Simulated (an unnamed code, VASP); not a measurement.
## Zn in VASP and in the unnamed code

POSCAR

```
Zn
1.0
    2.6709001415      0.0000000000      0.0000000000
   -1.3354500708      2.3130673735      0.0000000000
    0.0000000000      0.0000000000      2.4956223197
Zn
1
Direct
    0.0000000000      0.0000000000      0.0000000000
```

Contents of INCAR.step1:

```
SYSTEM = Zn
PREC = Accurate
ENCUT = 550
ISMEAR = 0
SIGMA = 0.1
LREAL = .False.
LASPH = .True.
NELM = 120
GGA = PE
ALGO = Normal
EDIFF = 1E-5
LWAVE = .True.
LCHARG = .False.
GGA_COMPAT = .False.
IBRION = 2
ISIF = 3
EDIFFG = -0.005
NELMIN = 4
NSW = 100
```

INCAR.step2

```
SYSTEM = Zn
PREC = Accurate
ENCUT = 550
EDIFF = 1E-7
ISMEAR = 0
SIGMA = 0.1
LREAL = .False.
LASPH = .True.
NELM = 120
ALGO = Normal
ISIF = 3
LWAVE = .False.
LCHARG = .False.
METAGGA = R2SCAN
LMIXTAU = .True.
IBRION = 2
NSW = 100
EDIFFG = -0.01
ISTART = 1
GGA_COMPAT = .False.
NELMIN = 4
```

File KPOINTS:

```
Automatic mesh
0
Gamma
  24 24 22
  0 0 0
```

Input for the unnamed code:

```yaml
crystal:
  lattice:
    - [2.6709001415, 0.0, 0.0]
    - [-1.3354500708, 2.3130673735, 0.0]
    - [0.0, 0.0, 2.4956223197]
  atoms:
    - { symbol: Zn, position: [0.0, 0.0, 0.0] }
basis:
  ecutwfc: 500
kpoints:
  mp_grid: { grid: [24, 24, 22] }
hamiltonian:
  xc: r2scan
scf:
  occupations: { method: gaussian, width: 0.1 }
output:
  forces: true
  stress: true
  eigenvalues: true
relax:
  adjacent_minimum: "off"
  f_tol: 0.01
  max_steps: 80
  cell: { stress_tol: 0.05 }
```

Alike in both runs: task relaxation of cell and atoms; functional r2SCAN; k mesh 24 × 24 × 22; occupations gaussian, width 0.1 eV; no spin polarisation.

```csv
,VASP,unnamed code
version,VASP 6.6.1,unnamed code
potentials or method,"VASP PAW PBE potentials, release 64 (Zn)","scalar-relativistic, plane waves, PAW"
plane-wave cutoff (eV),550,500
valence electrons in the cell,12,12
```

|  | VASP | unnamed code | unnamed code less VASP |
| --- | --- | --- | --- |
| gap on the k mesh at the Fermi level, each at its own relaxed structure (eV) | none | none | - |
| relaxed volume (Å³/atom) | 16.85 | 16.91 | +0.056 |
| relaxed length of the cell vector where the two differ most in proportion (Å) | 3.041 | 3.061 | +0.0202 |

VASP's potentials were made for PBE, not for r2SCAN. A gap of «none» marks a metal or a gap that the smearing closes.
